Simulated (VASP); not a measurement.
## LaNiF6: single point with r2SCAN

The system is LaNiF6.

```xyz
8
Lattice="3.5732 2.0630 2.2414 -3.5732 2.0630 2.2414 0.0000 -4.1260 2.2414" Properties=species:S:1:pos:R:3 pbc="T T T"
La    0.0000    0.0000    3.3621
Ni    0.0000    0.0000    0.0000
F    -2.2869    1.3203    3.2904
F     0.0000   -2.6407    3.2904
F     2.2869    1.3203    3.2904
F     2.2869   -1.3203    3.4338
F    -2.2869   -1.3203    3.4338
F     0.0000    2.6407    3.4338
```

- Program: VASP 6.6.1
- Task: single point
- Functional: r2SCAN
- Potentials or basis: VASP PAW PBE potentials, release 64 (La, Ni, F)
- Cutoff: 520 eV
- k mesh: 4 × 4 × 4
- Occupations: fermi-dirac, width 0.1 eV
- Spin: no spin polarisation
- Dipole correction: no
- Further INCAR settings: ALGO = Normal; EDIFF = 1e-06; NBANDS = 42

```
Pressure      : -2.3 GPa
Largest force : 1.224 eV/Å
```

Forces on the atoms (eV/Å):
```
La   0.000  0.000  0.000
Ni   0.000  0.000  0.000
F    0.482 -0.278  1.090
F    0.000  0.556  1.090
F   -0.482 -0.278  1.090
F   -0.482  0.278 -1.090
F    0.482  0.278 -1.090
F    0.000 -0.556 -1.090
```

Stress tensor (GPa, compression positive):
```
-3.60  0.00  0.00
 0.00 -3.60  0.00
 0.00  0.00  0.19
```

Levels at points of the mesh, in eV from the Fermi level:
| k point | band 27 | band 28 | band 29 | band 30 | band 31 | band 32 | band 33 | band 34 | band 35 | band 36 |
| --- | --- | --- | --- | --- | --- | --- | --- | --- | --- | --- |
| (0.00, 0.00, 0.00) | -3.46 | -2.89 | -2.34 | -2.33 | -2.33 | -0.10 | -0.10 | 2.49 | 2.49 | 2.50 |
| (0.50, 0.00, 0.00) | -3.44 | -3.37 | -2.31 | -2.28 | -2.09 | 0.15 | 0.36 | 2.49 | 2.51 | 2.52 |
| (0.50, 0.50, 0.00) | -3.68 | -3.66 | -2.53 | -2.33 | -1.98 | -0.05 | 0.32 | 2.49 | 2.51 | 2.53 |
| (0.50, 0.50, 0.50) | -3.83 | -3.29 | -2.42 | -2.10 | -2.10 | 0.05 | 0.05 | 2.47 | 2.55 | 2.55 |

Wall time 110 s on 1 thread of Intel(R) Xeon(R) 6975P-C (Granite Rapids), with other jobs on the host, peak memory 0.24 GiB.

Caveat: the PAW data sets were made with another functional, which shifts forces and pressure a little; spin-orbit coupling is left out, which moves the levels of the heavy elements; an odd number of electrons without spin polarisation forces a metal; a magnetic or distorted state may lie lower; the run has no spin polarisation; semilocal functionals often make such compounds metallic where correlation or magnetic order opens a gap, which also shifts bond lengths. Spin polarisation is off, so any magnetic state and its effect on volume and gap are missing.
